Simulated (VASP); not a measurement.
# HfO2 (P2_1/c) in VASP: electric field gradients with PBE

Aim: the electric field gradients of HfO2 with PBE.

Program: VASP 6.6.1. These are calculated values, not measurements. Logs are shortened: lines on timing, memory, paths and dates and some standing lists are left out, and cuts for length are marked.

**1. The cell of the first run**

It takes space group P2_1/c (No. 14, monoclinic). The conventional cell has a = 5.118 Å, b = 5.186 Å, c = 5.284 Å, α = 90.00°, β = 99.35°, γ = 90.00°. Hf (site symmetry 1) has 7 O at 2.04 to 2.24 Å within 2.7 Å. Within 3.1 Å of O (site symmetry 1) lie 4 Hf at 2.14 to 2.24 Å and 8 O at 2.54 to 3.01 Å. Within 3.1 Å of O (site symmetry 1) lie 3 Hf at 2.04 to 2.15 Å and 9 O at 2.54 to 3.01 Å.

**2. Electric field gradients, PBE, non-collinear spin, zero start, spin-orbit coupling**

File INCAR:

```
ALGO = Normal
EDIFF = 1E-8
ENCUT = 520
GGA = PE
GGA_COMPAT = F
ISIF = 2
ISMEAR = -1
KPAR = 4
LASPH = T
LCHARG = F
LEFG = T
LMAXMIX = 4
LNONCOLLINEAR = T
LORBIT = 11
LORBMOM = T
LREAL = F
LSORBIT = T
LWAVE = F
MAGMOM = 0 0 0 0 0 0 0 0 0 0 0 0 0 0 0 0 0 0 0 0 0 0 0 0 0 0 0 0 0 0 0 0 0 0 0 0
NBANDS = 110
NELM = 150
PREC = Accurate
SIGMA = 0.02
```

File KPOINTS:

```
k-points
0
Gamma
  5 5 5
```

File POSCAR:

```
HfO2
1.0
    5.1180000000      0.0000000000      0.0000000000
    0.0000000000      5.1857000000      0.0000000000
   -0.8586630598      0.0000000000      5.2138671406
Hf O
4 8
Direct
    0.2767005638      0.0418826008      0.2081301441
    0.7232994362      0.5418826008      0.2918698559
    0.7232994362      0.9581173992      0.7918698559
    0.2767005638      0.4581173992      0.7081301441
    0.4465506243      0.7583829784      0.4802694343
    0.5534493757      0.2583829784      0.0197305657
    0.5534493757      0.2416170216      0.5197305657
    0.4465506243      0.7416170216      0.9802694343
    0.0726412683      0.3392495111      0.3389486829
    0.9273587317      0.8392495111      0.1610513171
    0.9273587317      0.6607504889      0.6610513171
    0.0726412683      0.1607504889      0.8389486829
```

Potentials or basis: VASP PAW PBE potentials, release 64 (Hf_pv, O).

Started as:

```sh
> cat potpaw_PBE.64/Hf_pv/POTCAR potpaw_PBE.64/O/POTCAR > POTCAR
> mpirun -np 4 vasp_ncl > vasp.out
```

OUTCAR:

```text
EDIFF = 1E-8
   ENCUT = 520
   GGA = PE
   ISIF = 2
   ISMEAR = -1
   LASPH = T
   LNONCOLLINEAR = T
   LORBIT = 11
   LREAL = F
   LSORBIT = T
   NELM = 150
   PREC = Accurate

 ion  position               nearest neighbor table
   1  0.277  0.042  0.208-   9 2.04  10 2.05   5 2.14  12 2.15   6 2.17   8 2.23   7 2.24   3 3.32
                             4 3.41   4 3.41   2 3.44   2 3.44   3 3.45   3 3.55
   2  0.723  0.542  0.292-  10 2.04   9 2.05   6 2.14  11 2.15   5 2.17   7 2.23   8 2.24   4 3.32
                             3 3.41   3 3.41   1 3.44   1 3.44   4 3.45   4 3.55
   3  0.723  0.958  0.792-  11 2.04  12 2.05   7 2.14  10 2.15   8 2.17   6 2.23   5 2.24   1 3.32
                             2 3.41   2 3.41   4 3.44   4 3.44   1 3.45   1 3.55
   4  0.277  0.458  0.708-  12 2.04  11 2.05   8 2.14   9 2.15   7 2.17   5 2.23   6 2.24   2 3.32
                             1 3.41   1 3.41   3 3.44   3 3.44   2 3.45   2 3.55
   5  0.447  0.758  0.480-   1 2.14   2 2.17   4 2.23   3 2.24
   6  0.553  0.258  0.020-   2 2.14   1 2.17   3 2.23   4 2.24
   7  0.553  0.242  0.520-   3 2.14   4 2.17   2 2.23   1 2.24
   8  0.447  0.742  0.980-   4 2.14   3 2.17   1 2.23   2 2.24
   9  0.073  0.339  0.339-   1 2.04   2 2.05   4 2.15
  10  0.927  0.839  0.161-   2 2.04   1 2.05   3 2.15
  11  0.927  0.661  0.661-   3 2.04   4 2.05   2 2.15
  12  0.073  0.161  0.839-   4 2.04   3 2.05   1 2.15

  LATTYP: Found a simple monoclinic cell.
 ALAT       =     5.1180000000
 B/A-ratio  =     1.0132278234
 C/A-ratio  =     1.0324540836
 COS(beta)  =    -0.1624993963

  Lattice vectors:

 A1 = (   5.1180000000,   0.0000000000,   0.0000000000)
 A2 = (   0.0000000000,   5.1857000000,   0.0000000000)
 A3 = (  -0.8586630598,   0.0000000000,   5.2138671406)

Analysis of symmetry for initial positions (statically):
=====================================================================
 Subroutine PRICEL returns:
 Original cell was already a primitive cell.

 Routine SETGRP: Setting up the symmetry group for a
 simple monoclinic supercell.

 Subroutine GETGRP returns: Found  4 space group operations
 (whereof  2 operations were pure point group operations)
 out of a pool of  4 trial point group operations.

The static configuration has the point symmetry S_2 .
 The point group associated with its full space group is C_2h.

Analysis of symmetry for dynamics (positions and initial velocities):
=====================================================================
 Subroutine PRICEL returns:
 Original cell was already a primitive cell.

 Routine SETGRP: Setting up the symmetry group for a
 simple monoclinic supercell.

 Subroutine GETGRP returns: Found  4 space group operations
 (whereof  2 operations were pure point group operations)
 out of a pool of  4 trial point group operations.

The dynamic configuration has the point symmetry S_2 .
 The point group associated with its full space group is C_2h.

Analysis of structural, dynamic, and magnetic symmetry:
=====================================================================
 Subroutine PRICEL returns:
 Original cell was already a primitive cell.

 Routine SETGRP: Setting up the symmetry group for a
 simple monoclinic supercell.

 Subroutine GETGRP returns: Found  4 space group operations
 (whereof  2 operations were pure point group operations)
 out of a pool of  4 trial point group operations.

The overall configuration has the point symmetry S_2 .
 The point group associated with its full space group is C_2h.

 Subroutine INISYM returns: Found  4 space group operations
 (whereof  2 operations are pure point group operations),
 and found     1 'primitive' translations

----------------------------------------------------------------------------------------

                                     Primitive cell

  volume of cell :     138.3782

  direct lattice vectors                    reciprocal lattice vectors
     5.118000000  0.000000000  0.000000000     0.195388824  0.000000000  0.032178259
     0.000000000  5.185700000  0.000000000     0.000000000  0.192837997  0.000000000
    -0.858663060  0.000000000  5.213867141     0.000000000  0.000000000  0.191796218

  length of vectors
     5.118000000  5.185700000  5.284100000     0.198020789  0.192837997  0.191796218

  position of ions in fractional coordinates (direct lattice)
     0.276700564  0.041882601  0.208130144
     0.723299436  0.541882601  0.291869856
     0.723299436  0.958117399  0.791869856
     0.276700564  0.458117399  0.708130144
     0.446550624  0.758382978  0.480269434
     0.553449376  0.258382978  0.019730566
     0.553449376  0.241617022  0.519730566
[... 2713 lines left out ...]
 ion       Cq(MHz)       eta       Q (mb)
----------------------------------------------------------------------
   1       0.255       0.173       1.000
   2       0.255       0.173       1.000
   3       0.255       0.173       1.000
   4       0.255       0.173       1.000
   5       0.026       0.933       1.000
   6       0.026       0.933       1.000
   7       0.026       0.933       1.000
   8       0.026       0.933       1.000
   9      -0.028       0.892       1.000
  10      -0.028       0.892       1.000
  11      -0.028       0.892       1.000
  12      -0.028       0.892       1.000
----------------------------------------------------------------------

 orbital moment (x)

 # of ion     p       d       tot
 ----------------------------------------
  1        -0.000  -0.000  -0.000
  2         0.000   0.000   0.000
  3        -0.000  -0.000  -0.000
  4         0.000   0.000   0.000
  5        -0.000   0.000  -0.000
  6         0.000   0.000   0.000
  7        -0.000   0.000  -0.000
  8         0.000   0.000   0.000
  9        -0.000   0.000  -0.000
 10         0.000   0.000   0.000
 11        -0.000   0.000  -0.000
 12         0.000   0.000   0.000
 ----------------------------------------
            0.000  -0.000   0.000

 orbital moment (y)

 # of ion     p       d       tot
 ----------------------------------------
  1         0.000   0.000   0.000
  2         0.000   0.000   0.000
  3         0.000   0.000   0.000
  4         0.000   0.000   0.000
  5         0.000   0.000   0.000
  6         0.000   0.000   0.000
  7         0.000   0.000   0.000
  8         0.000   0.000   0.000
  9         0.000   0.000   0.000
 10         0.000   0.000   0.000
 11         0.000   0.000   0.000
 12         0.000   0.000   0.000
 ----------------------------------------
            0.000   0.000   0.000

 orbital moment (z)

 # of ion     p       d       tot
 ----------------------------------------
  1         0.000  -0.000   0.000
  2        -0.000   0.000  -0.000
  3         0.000  -0.000   0.000
  4        -0.000   0.000  -0.000
  5        -0.000   0.000  -0.000
  6         0.000   0.000   0.000
  7        -0.000   0.000  -0.000
  8         0.000   0.000   0.000
  9        -0.000   0.000  -0.000
 10         0.000   0.000   0.000
 11        -0.000   0.000  -0.000
 12         0.000   0.000   0.000
 ----------------------------------------
            0.000  -0.000  -0.000

 Spin-Orbit-Coupling matrix elements

 Ion:    1  E_soc:     -1.2378617
 l=   1
     0.0000000    -0.2025634    -0.2021911
    -0.2025634     0.0000000    -0.2029268
    -0.2021911    -0.2029268     0.0000000
 l=   2
     0.0000000    -0.0008218     0.0000000    -0.0008010    -0.0029593
    -0.0008218     0.0000000    -0.0023154    -0.0007728    -0.0006987
     0.0000000    -0.0023154     0.0000000    -0.0021807     0.0000000
    -0.0008010    -0.0007728    -0.0021807     0.0000000    -0.0006999
    -0.0029593    -0.0006987     0.0000000    -0.0006999     0.0000000
 l=   3
     0.0000000     0.0000000     0.0000000     0.0000000     0.0000000     0.0000000     0.0000000
     0.0000000     0.0000000     0.0000000     0.0000000     0.0000000     0.0000000     0.0000000
     0.0000000     0.0000000     0.0000000     0.0000000     0.0000000     0.0000000     0.0000000
     0.0000000     0.0000000     0.0000000     0.0000000     0.0000000     0.0000000     0.0000000
[... 209 lines left out ...]
 l=   2
     0.0000000     0.0000000     0.0000000     0.0000000     0.0000000
     0.0000000     0.0000000     0.0000000     0.0000000     0.0000000
     0.0000000     0.0000000     0.0000000     0.0000000     0.0000000
     0.0000000     0.0000000     0.0000000     0.0000000     0.0000000
     0.0000000     0.0000000     0.0000000     0.0000000     0.0000000
 l=   3
     0.0000000     0.0000000     0.0000000     0.0000000     0.0000000     0.0000000     0.0000000
     0.0000000     0.0000000     0.0000000     0.0000000     0.0000000     0.0000000     0.0000000
     0.0000000     0.0000000     0.0000000     0.0000000     0.0000000     0.0000000     0.0000000
     0.0000000     0.0000000     0.0000000     0.0000000     0.0000000     0.0000000     0.0000000
     0.0000000     0.0000000     0.0000000     0.0000000     0.0000000     0.0000000     0.0000000
     0.0000000     0.0000000     0.0000000     0.0000000     0.0000000     0.0000000     0.0000000
     0.0000000     0.0000000     0.0000000     0.0000000     0.0000000     0.0000000     0.0000000

 total charge

# of ion       s       p       d       tot
------------------------------------------
    1        0.314   6.675   1.475   8.463
    2        0.314   6.675   1.475   8.463
    3        0.314   6.675   1.475   8.463
    4        0.314   6.675   1.475   8.463
    5        1.558   3.543   0.000   5.101
    6        1.558   3.543   0.000   5.101
    7        1.558   3.543   0.000   5.101
    8        1.558   3.543   0.000   5.101
    9        1.562   3.550   0.000   5.112
   10        1.562   3.550   0.000   5.112
   11        1.562   3.550   0.000   5.112
   12        1.562   3.550   0.000   5.112
--------------------------------------------------
tot         13.736  55.072   5.898  74.706

 magnetization (x)

# of ion       s       p       d       tot
------------------------------------------
    1        0.000   0.000   0.000   0.000
    2       -0.000  -0.000  -0.000  -0.000
    3        0.000   0.000   0.000   0.000
    4       -0.000  -0.000  -0.000  -0.000
    5       -0.000  -0.000   0.000  -0.000
    6        0.000   0.000   0.000   0.000
    7       -0.000  -0.000   0.000  -0.000
    8        0.000   0.000   0.000   0.000
    9        0.000   0.000   0.000   0.000
   10       -0.000  -0.000   0.000  -0.000
   11        0.000   0.000   0.000   0.000
   12       -0.000  -0.000   0.000  -0.000
--------------------------------------------------
tot          0.000   0.000   0.000   0.000

 magnetization (y)

# of ion       s       p       d       tot
------------------------------------------
    1       -0.000  -0.000  -0.000  -0.000
    2       -0.000  -0.000  -0.000  -0.000
    3       -0.000  -0.000  -0.000  -0.000
    4       -0.000  -0.000  -0.000  -0.000
    5        0.000   0.000   0.000   0.000
    6        0.000   0.000   0.000   0.000
    7        0.000   0.000   0.000   0.000
    8        0.000   0.000   0.000   0.000
    9       -0.000   0.000   0.000   0.000
   10       -0.000   0.000   0.000   0.000
   11       -0.000   0.000   0.000   0.000
   12       -0.000   0.000   0.000   0.000
--------------------------------------------------
tot          0.000   0.000  -0.000   0.000

 magnetization (z)

# of ion       s       p       d       tot
------------------------------------------
    1       -0.000  -0.000  -0.000  -0.000
    2        0.000   0.000   0.000   0.000
    3       -0.000  -0.000  -0.000  -0.000
    4        0.000   0.000   0.000   0.000
    5        0.000   0.000   0.000   0.000
    6       -0.000  -0.000   0.000  -0.000
    7        0.000   0.000   0.000   0.000
    8       -0.000  -0.000   0.000  -0.000
    9        0.000  -0.000   0.000  -0.000
   10       -0.000   0.000   0.000   0.000
   11        0.000  -0.000   0.000  -0.000
   12       -0.000   0.000   0.000   0.000
--------------------------------------------------
tot          0.000   0.000   0.000   0.000
```

It took 5 min on 4 MPI ranks of Intel Xeon 6975P-C (Granite Rapids), shared host; peak memory 1 GiB.

Results:

* Free energy: -124.5529 eV
* Pressure: 1.8 GPa
* Largest force: 0.071 eV/Å
* Net moment: 0.00 μB per cell
* Largest electric field gradient by atom: Hf +105.6; O +10.8, -11.4 (each value once) V/Å²
* Valence electrons inside the program's atomic spheres: Hf 8.46; O 5.10, 5.11 (each value once)

Forces in eV/Å, atoms in the order of the input:
```
Hf  -0.049  0.021 -0.046
Hf   0.049  0.021  0.046
Hf   0.049 -0.021  0.046
Hf  -0.049 -0.021 -0.046
O    0.045 -0.001 -0.009
O   -0.045 -0.001  0.009
O   -0.045  0.001  0.009
O    0.045  0.001 -0.009
O    0.002 -0.007  0.041
O   -0.002 -0.007 -0.041
O   -0.002  0.007 -0.041
O    0.002  0.007  0.041
```

Moments on the atoms (μB; x, y, z):
```
Hf  0.00 0.00 0.00
Hf  0.00 0.00 0.00
Hf  0.00 0.00 0.00
Hf  0.00 0.00 0.00
O   0.00 0.00 0.00
O   0.00 0.00 0.00
O   0.00 0.00 0.00
O   0.00 0.00 0.00
O   0.00 0.00 0.00
O   0.00 0.00 0.00
O   0.00 0.00 0.00
O   0.00 0.00 0.00
```

Electric field gradients, principal values (V/Å²):
| atom | least | middle | greatest (by size) |
| --- | --- | --- | --- |
| 1 Hf | -43.649 | -61.964 | 105.613 |
| 2 Hf | -43.649 | -61.964 | 105.613 |
| 3 Hf | -43.649 | -61.964 | 105.613 |
| 4 Hf | -43.649 | -61.964 | 105.613 |
| 5 O | -0.361 | -10.401 | 10.762 |
| 6 O | -0.361 | -10.401 | 10.762 |
| 7 O | -0.361 | -10.401 | 10.762 |
| 8 O | -0.361 | -10.401 | 10.762 |
| 9 O | 0.617 | 10.783 | -11.399 |
| 10 O | 0.617 | 10.783 | -11.399 |
| 11 O | 0.617 | 10.783 | -11.399 |
| 12 O | 0.617 | 10.783 | -11.399 |

Caveat: without QUAD_EFG the Cq values of the log hold for a quadrupole moment of 1 mb, not for the nuclei.
